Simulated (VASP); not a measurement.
Set up this calculation in VASP 6.6.1, as the native input.

- Task: relaxation of cell and atoms
- Functional: PBE
- Potentials or basis: VASP PAW PBE potentials, release 64 (Nb_sv, Ag)
- Cutoff: 500 eV
- k mesh: 12 × 12 × 12
- Occupations: gaussian, width 0.1 eV
- Spin: no spin polarisation
- Dipole correction: no
- Further INCAR settings: ALGO = Normal; EDIFF = 1e-07; IBRION = 2; EDIFFG = -0.01; NSW = 100; ISIF = 3

The structure of Nb3Ag lies in POSCAR:

```
Nb3Ag
1.0
    4.1493743298      0.0000000000      0.0000000000
    0.0000000000      4.1493743298      0.0000000000
    0.0000000000      0.0000000000      4.1493743298
Nb Ag
3 1
Direct
    0.5000000000      0.5000000000      0.0000000000
    0.5000000000      0.0000000000      0.5000000000
    0.0000000000      0.5000000000      0.5000000000
    0.0000000000      0.0000000000      0.0000000000
```

One way to write it, as run:

INCAR

```
SYSTEM = Nb3Ag
PREC = Accurate
ENCUT = 500
EDIFF = 1E-7
ISMEAR = 0
SIGMA = 0.1
LREAL = .False.
LASPH = .True.
NELM = 120
ALGO = Normal
ISIF = 3
LWAVE = .False.
LCHARG = .False.
GGA = PE
IBRION = 2
NSW = 100
EDIFFG = -0.01
GGA_COMPAT = .False.
NELMIN = 4
```

KPOINTS

```
regular mesh
0
Gamma
  12 12 12
  0 0 0
```

Potentials or basis: VASP PAW PBE potentials, release 64 (Nb_sv, Ag).

The run is started by

```sh
$ cat potpaw_PBE.64/Nb_sv/POTCAR potpaw_PBE.64/Ag/POTCAR > POTCAR
$ mpirun -np 1 vasp_std > vasp.out
```

Results of the run:

```json
{
 "Relaxed volume": "17.91 Å³/atom",
 "Relaxed cell": "a = 4.153 Å, b = 4.153 Å, c = 4.153 Å, α = 90.00°, β = 90.00°, γ = 90.00°",
 "Space group after relaxing (to 0.05 Å)": "Pm-3m (No. 221)",
 "Energy gained by relaxing": "0.1 meV/atom",
 "Ionic steps": "3",
 "Pressure after relaxing": "0.0 GPa",
 "Band gap on the k mesh": "zero (band 25 reaches 13.23 eV, above the bottom of band 26 at 10.36 eV)"
}
```

It took 4.7 min on 1 thread of Intel(R) Xeon(R) Platinum 8488C (Sapphire Rapids) (shared host), peak memory 0.28 GiB.
